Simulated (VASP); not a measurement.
# Mg26BO27 (a cell with a defect) in VASP: electric field gradients with PBE

Aim: the electric field gradients of Mg26BO27 (a cell with a defect) with PBE.

Everything below comes from runs of VASP 6.6.1. Logs are shortened: lines on timing, memory, paths and dates and some standing lists are left out, and cuts for length are marked.

## (1) The cell of the first run

The cell holds a defect, 54 atoms: a = 8.946 Å, b = 8.946 Å, c = 8.946 Å, α = 60.00°, β = 60.00°, γ = 60.00°.

## (2) Electric field gradients, PBE

File INCAR:

```
PREC = Accurate
ENCUT = 520
EDIFF = 1E-8
ISMEAR = -1
SIGMA = 0.01
LREAL = Auto
LASPH = True
NELM = 100
ALGO = Normal
ISIF = 2
LWAVE = False
LCHARG = False
GGA = PE
LEFG = True
NELECT = 216.0
NBANDS = 142
```

File KPOINTS:

```
Automatic mesh
0
Gamma
  3 3 3
```

File POSCAR:

```
Mg26BO27
1.0
    0.0000000000      6.3255000000      6.3255000000
    6.3255000000      0.0000000000      6.3255000000
    6.3255000000      6.3255000000      0.0000000000
B Mg O
1 26 27
Direct
    0.0000000000      0.0000000000      0.0000000000
    0.0000000000      0.0000000000      0.3333333333
    0.0000000000      0.0000000000      0.6666666667
    0.0000000000      0.3333333333      0.0000000000
    0.0000000000      0.3333333333      0.3333333333
    0.0000000000      0.3333333333      0.6666666667
    0.0000000000      0.6666666667      0.0000000000
    0.0000000000      0.6666666667      0.3333333333
    0.0000000000      0.6666666667      0.6666666667
    0.3333333333      0.0000000000      0.0000000000
    0.3333333333      0.0000000000      0.3333333333
    0.3333333333      0.0000000000      0.6666666667
    0.3333333333      0.3333333333      0.0000000000
    0.3333333333      0.3333333333      0.3333333333
    0.3333333333      0.3333333333      0.6666666667
    0.3333333333      0.6666666667      0.0000000000
    0.3333333333      0.6666666667      0.3333333333
    0.3333333333      0.6666666667      0.6666666667
    0.6666666667      0.0000000000      0.0000000000
    0.6666666667      0.0000000000      0.3333333333
    0.6666666667      0.0000000000      0.6666666667
    0.6666666667      0.3333333333      0.0000000000
    0.6666666667      0.3333333333      0.3333333333
    0.6666666667      0.3333333333      0.6666666667
    0.6666666667      0.6666666667      0.0000000000
    0.6666666667      0.6666666667      0.3333333333
    0.6666666667      0.6666666667      0.6666666667
    0.1666666667      0.1666666667      0.1666666667
    0.1666666667      0.1666666667      0.5000000000
    0.1666666667      0.1666666667      0.8333333333
    0.1666666667      0.5000000000      0.1666666667
    0.1666666667      0.5000000000      0.5000000000
    0.1666666667      0.5000000000      0.8333333333
    0.1666666667      0.8333333333      0.1666666667
    0.1666666667      0.8333333333      0.5000000000
    0.1666666667      0.8333333333      0.8333333333
    0.5000000000      0.1666666667      0.1666666667
    0.5000000000      0.1666666667      0.5000000000
    0.5000000000      0.1666666667      0.8333333333
    0.5000000000      0.5000000000      0.1666666667
    0.5000000000      0.5000000000      0.5000000000
    0.5000000000      0.5000000000      0.8333333333
    0.5000000000      0.8333333333      0.1666666667
    0.5000000000      0.8333333333      0.5000000000
    0.5000000000      0.8333333333      0.8333333333
    0.8333333333      0.1666666667      0.1666666667
    0.8333333333      0.1666666667      0.5000000000
    0.8333333333      0.1666666667      0.8333333333
    0.8333333333      0.5000000000      0.1666666667
    0.8333333333      0.5000000000      0.5000000000
    0.8333333333      0.5000000000      0.8333333333
    0.8333333333      0.8333333333      0.1666666667
    0.8333333333      0.8333333333      0.5000000000
    0.8333333333      0.8333333333      0.8333333333
```

Potentials or basis: VASP PAW PBE potentials, release 64 (B, Mg, O).

Launch:

```
$ cat potpaw_PBE.64/B/POTCAR potpaw_PBE.64/Mg/POTCAR potpaw_PBE.64/O/POTCAR > POTCAR
$ mpirun -np 1 vasp_std > vasp.out
```

OUTCAR:

```text
PREC = Accurate
   ENCUT = 520
   EDIFF = 1E-8
   ISMEAR = -1
   LREAL = Auto
   LASPH = True
   NELM = 100
   ISIF = 2
   GGA = PE
   NELECT = 216.0

 ion  position               nearest neighbor table
   1  0.000  0.000  0.000-
   2  0.000  0.000  0.333-  34 2.11  46 2.11  35 2.11  28 2.11  47 2.11  53 2.11  20 2.98  23 2.98
                             4 2.98   5 2.98   8 2.98  10 2.98  11 2.98  17 2.98  21 2.98   9 2.98
   3  0.000  0.000  0.667-  36 2.11  48 2.11  29 2.11  47 2.11  35 2.11  54 2.11  21 2.98  24 2.98
                             6 2.98   7 2.98   9 2.98  12 2.98  18 2.98  19 2.98  11 2.98   5 2.98
   4  0.000  0.333  0.000-  30 2.11  46 2.11  33 2.11  28 2.11  49 2.11  51 2.11  22 2.98  23 2.98
                             2 2.98   5 2.98   6 2.98  10 2.98  13 2.98  15 2.98   9 2.98  25 2.98
   5  0.000  0.333  0.333-  28 2.11  47 2.11  49 2.11  29 2.11  31 2.11  50 2.11   2 2.98   4 2.98
                            11 2.98  13 2.98  14 2.98  23 2.98  24 2.98  26 2.98   3 2.98   7 2.98
   6  0.000  0.333  0.667-  29 2.11  30 2.11  48 2.11  51 2.11  50 2.11  32 2.11   3 2.98   4 2.98
                            12 2.98  15 2.98  22 2.98  24 2.98  14 2.98  27 2.98   5 2.98   8 2.98
   7  0.000  0.667  0.000-  36 2.11  52 2.11  31 2.11  49 2.11  33 2.11  54 2.11  25 2.98  26 2.98
                             3 2.98   8 2.98   9 2.98  16 2.98  18 2.98  19 2.98  13 2.98   5 2.98
   8  0.000  0.667  0.333-  31 2.11  34 2.11  52 2.11  53 2.11  32 2.11  50 2.11   2 2.98   7 2.98
                            16 2.98  17 2.98  20 2.98  26 2.98  14 2.98  27 2.98   6 2.98   5 2.98
   9  0.000  0.667  0.667-  54 2.11  35 2.11  33 2.11  51 2.11  53 2.11  32 2.11   3 2.98   7 2.98
                            18 2.98  21 2.98  25 2.98  27 2.98  15 2.98  17 2.98   4 2.98   2 2.98
  10  0.333  0.000  0.000-  30 2.11  34 2.11  28 2.11  39 2.11  43 2.11  45 2.11  16 2.98  17 2.98
[... 48 lines left out ...]
  41  0.500  0.500  0.500-  15 2.11  17 2.11  18 2.11  23 2.11  24 2.11  26 2.11
  42  0.500  0.500  0.833-  18 2.11  24 2.11  13 2.11  22 2.11  16 2.11  27 2.11
  43  0.500  0.833  0.167-  11 2.11  17 2.11  25 2.11  26 2.11  10 2.11  19 2.11
  44  0.500  0.833  0.500-  18 2.11  26 2.11  11 2.11  20 2.11  12 2.11  27 2.11
  45  0.500  0.833  0.833-  27 2.11  16 2.11  12 2.11  21 2.11  25 2.11  10 2.11
  46  0.833  0.167  0.167-  23 2.11   4 2.11  20 2.11  22 2.11   2 2.11
  47  0.833  0.167  0.500-   5 2.11  21 2.11  23 2.11  24 2.11   2 2.11   3 2.11
  48  0.833  0.167  0.833-  24 2.11   6 2.11  19 2.11  22 2.11   3 2.11
  49  0.833  0.500  0.167-   5 2.11  23 2.11  25 2.11  26 2.11   7 2.11   4 2.11
  50  0.833  0.500  0.500-  24 2.11  26 2.11   8 2.11   5 2.11   6 2.11  27 2.11
  51  0.833  0.500  0.833-  27 2.11  22 2.11   6 2.11   4 2.11  25 2.11   9 2.11
  52  0.833  0.833  0.167-  26 2.11   8 2.11  19 2.11  20 2.11   7 2.11
  53  0.833  0.833  0.500-  27 2.11  20 2.11   8 2.11   2 2.11  21 2.11   9 2.11
  54  0.833  0.833  0.833-   9 2.11  21 2.11  25 2.11  19 2.11   7 2.11   3 2.11

  LATTYP: Found a face centered cubic cell.
 ALAT       =    12.6510000000

  Lattice vectors:

 A1 = (   0.0000000000,   6.3255000000,   6.3255000000)
[... 769 lines left out ...]

 VOLUME and BASIS-vectors are now :
 -----------------------------------------------------------------------------
  energy-cutoff  :      520.00
  volume of cell :      506.19
      direct lattice vectors                 reciprocal lattice vectors
     0.000000000  6.325500000  6.325500000    -0.079045135  0.079045135  0.079045135
     6.325500000  0.000000000  6.325500000     0.079045135 -0.079045135  0.079045135
     6.325500000  6.325500000  0.000000000     0.079045135  0.079045135 -0.079045135

 POSITION                                       TOTAL-FORCE (eV/Angst)
 -----------------------------------------------------------------------------------
      0.00000      0.00000      0.00000        -0.000000     -0.000000     -0.000000
      2.10850      2.10850      0.00000         0.224814      0.224814     -0.000000
      4.21700      4.21700      0.00000        -0.224814     -0.224814     -0.000000
      2.10850      0.00000      2.10850         0.224814     -0.000000      0.224814
      4.21700      2.10850      2.10850        -0.020121      0.020121      0.020121
      6.32550      4.21700      2.10850        -0.000000     -0.224814      0.224814
[... 46 lines left out ...]
      8.43400      8.43400     10.54250        -0.156457     -0.156457      0.156457
     10.54250     10.54250     10.54250         0.156457      0.156457      0.156457
 -----------------------------------------------------------------------------------
    total drift:                               -0.000000     -0.000000      0.000000

  FREE ENERGIE OF THE ION-ELECTRON SYSTEM (eV)
  ---------------------------------------------------
  free  energy   TOTEN  =      -324.6433287792 eV

  energy  without entropy=     -324.6433287792  energy(sigma->0) =     -324.64332878

 Electric field gradients (V/A^2)
---------------------------------------------------------------------
 ion       V_xx      V_yy      V_zz      V_xy      V_xz      V_yz
---------------------------------------------------------------------
   1      -0.000    -0.000     0.000     0.000     0.000     0.000
   2       1.056     1.056    -2.112     0.449     0.000     0.000
   3       1.056     1.056    -2.112     0.449     0.000     0.000
   4       1.056    -2.112     1.056     0.000     0.449     0.000
   5      -0.000     0.000     0.000    -0.050    -0.050     0.050
   6      -2.112     1.056     1.056     0.000     0.000    -0.449
[... 46 lines left out ...]
  53      -0.001    -0.001     0.001     0.927    -0.929    -0.929
  54      -0.000    -0.000     0.000     0.927     0.927     0.927
---------------------------------------------------------------------

 Electric field gradients after diagonalization (V/A^2)
 (convention: |V_zz| > |V_xx| > |V_yy|)
----------------------------------------------------------------------
 ion       V_xx      V_yy      V_zz     asymmetry (V_yy - V_xx)/ V_zz
----------------------------------------------------------------------
   1      -0.000    -0.000     0.000       0.000
   2       1.505     0.607    -2.112       0.425
   3       1.505     0.607    -2.112       0.425
   4       1.505     0.607    -2.112       0.425
   5      -0.050    -0.050     0.099       0.000
   6       1.505     0.607    -2.112       0.425
[... 46 lines left out ...]
  53      -0.929    -0.928     1.857       0.001
  54      -0.927    -0.927     1.853       0.000
----------------------------------------------------------------------

           NMR quadrupolar parameters

 Cq : quadrupolar parameter    Cq=e*Q*V_zz/h
 eta: asymmetry parameters     (V_yy - V_xx)/ V_zz
 Q  : nuclear electric quadrupole moment in mb (millibarn)
----------------------------------------------------------------------
 ion       Cq(MHz)       eta       Q (mb)
----------------------------------------------------------------------
   1       0.000       0.000       1.000
   2      -0.005       0.425       1.000
   3      -0.005       0.425       1.000
   4      -0.005       0.425       1.000
   5       0.000       0.000       1.000
   6      -0.005       0.425       1.000
[... 46 lines left out ...]
  53       0.004       0.001       1.000
  54       0.004       0.000       1.000
----------------------------------------------------------------------
```

Wall time 10 min (1 thread of Intel Xeon Platinum 8559C (Emerald Rapids), shared host); peak memory 0.79 GiB.

Results:

| Property | Result |
| --- | --- |
| Free energy | -324.6433 eV |
| Largest force | 2.226 eV/Å |
| Largest electric field gradient by atom | B -0.0; Mg -2.1, +0.1, +4.0 (each value once); O +1.9, +90.2, +7.9, -0.0 (each value once) V/Å² |

Forces on the atoms (eV/Å):
```
B    0.000  0.000  0.000
Mg   0.225  0.225  0.000
Mg  -0.225 -0.225  0.000
Mg   0.225  0.000  0.225
Mg  -0.020  0.020  0.020
Mg   0.000 -0.225  0.225
Mg  -0.225  0.000 -0.225
Mg   0.000  0.225 -0.225
Mg   0.020 -0.020 -0.020
Mg   0.000  0.225  0.225
Mg   0.020 -0.020  0.020
Mg  -0.225  0.000  0.225
Mg   0.020  0.020 -0.020
Mg  -0.020 -0.020 -0.020
Mg   0.000  0.000  0.650
Mg  -0.225  0.225  0.000
Mg   0.000  0.650  0.000
Mg  -0.650  0.000  0.000
Mg   0.000 -0.225 -0.225
Mg   0.225  0.000 -0.225
Mg  -0.020  0.020 -0.020
Mg   0.225 -0.225  0.000
Mg   0.650  0.000  0.000
Mg   0.000 -0.650  0.000
Mg  -0.020 -0.020  0.020
Mg   0.000  0.000 -0.650
Mg   0.020  0.020  0.020
O   -0.156 -0.156 -0.156
O    0.156  0.156 -0.156
O    0.000  0.000 -2.226
O    0.156 -0.156  0.156
O    0.000  0.003  0.003
O   -0.003  0.000  0.003
O    0.000 -2.226  0.000
O   -0.003  0.003  0.000
O    2.226  0.000  0.000
O   -0.156  0.156  0.156
O    0.003  0.000  0.003
O    0.000 -0.003  0.003
O    0.003  0.003  0.000
O    0.000  0.000  0.000
O   -0.003 -0.003  0.000
O    0.000  0.003 -0.003
O   -0.003  0.000 -0.003
O    0.156 -0.156 -0.156
O   -2.226  0.000  0.000
O    0.003 -0.003  0.000
O    0.000  2.226  0.000
O    0.003  0.000 -0.003
O    0.000 -0.003 -0.003
O   -0.156  0.156 -0.156
O    0.000  0.000  2.226
O   -0.156 -0.156  0.156
O    0.156  0.156  0.156
```

Electric field gradients, principal values (V/Å²):
```tsv
atom	least	middle	greatest (by size)
1 B	0.000	0.000	0.000
2 Mg	0.607	1.505	-2.112
3 Mg	0.607	1.505	-2.112
4 Mg	0.607	1.505	-2.112
5 Mg	-0.050	-0.050	0.099
6 Mg	0.607	1.505	-2.112
7 Mg	0.607	1.505	-2.112
8 Mg	0.607	1.505	-2.112
9 Mg	-0.050	-0.050	0.099
10 Mg	0.607	1.505	-2.112
11 Mg	-0.050	-0.050	0.099
12 Mg	0.607	1.505	-2.112
13 Mg	-0.050	-0.050	0.099
14 Mg	-0.050	-0.050	0.099
15 Mg	-2.014	-2.014	4.029
16 Mg	0.607	1.505	-2.112
17 Mg	-2.014	-2.014	4.029
18 Mg	-2.014	-2.014	4.029
19 Mg	0.607	1.505	-2.112
20 Mg	0.607	1.505	-2.112
21 Mg	-0.050	-0.050	0.099
22 Mg	0.607	1.505	-2.112
23 Mg	-2.014	-2.014	4.029
24 Mg	-2.014	-2.014	4.029
25 Mg	-0.050	-0.050	0.099
26 Mg	-2.014	-2.014	4.029
27 Mg	-0.050	-0.050	0.099
28 O	-0.927	-0.927	1.853
29 O	-0.928	-0.929	1.857
30 O	-45.097	-45.099	90.196
31 O	-0.928	-0.929	1.857
32 O	-3.870	-4.053	7.922
33 O	-3.867	-4.051	7.918
34 O	-45.097	-45.099	90.196
35 O	-3.867	-4.051	7.918
36 O	-45.097	-45.099	90.196
37 O	-0.928	-0.929	1.857
38 O	-3.870	-4.053	7.922
39 O	-3.867	-4.051	7.918
40 O	-3.870	-4.053	7.922
41 O	0.003	0.003	-0.006
42 O	-3.870	-4.053	7.922
43 O	-3.867	-4.051	7.918
44 O	-3.870	-4.053	7.922
45 O	-0.928	-0.929	1.857
46 O	-45.097	-45.099	90.196
47 O	-3.867	-4.051	7.918
48 O	-45.097	-45.099	90.196
49 O	-3.867	-4.051	7.918
50 O	-3.870	-4.053	7.922
51 O	-0.928	-0.929	1.857
52 O	-45.097	-45.099	90.196
53 O	-0.928	-0.929	1.857
54 O	-0.927	-0.927	1.853
```

Caveat: the cell carries a net charge on a neutralising background, which shifts energy and pressure; without QUAD_EFG the Cq values of the log hold for a quadrupole moment of 1 mb, not for the nuclei.
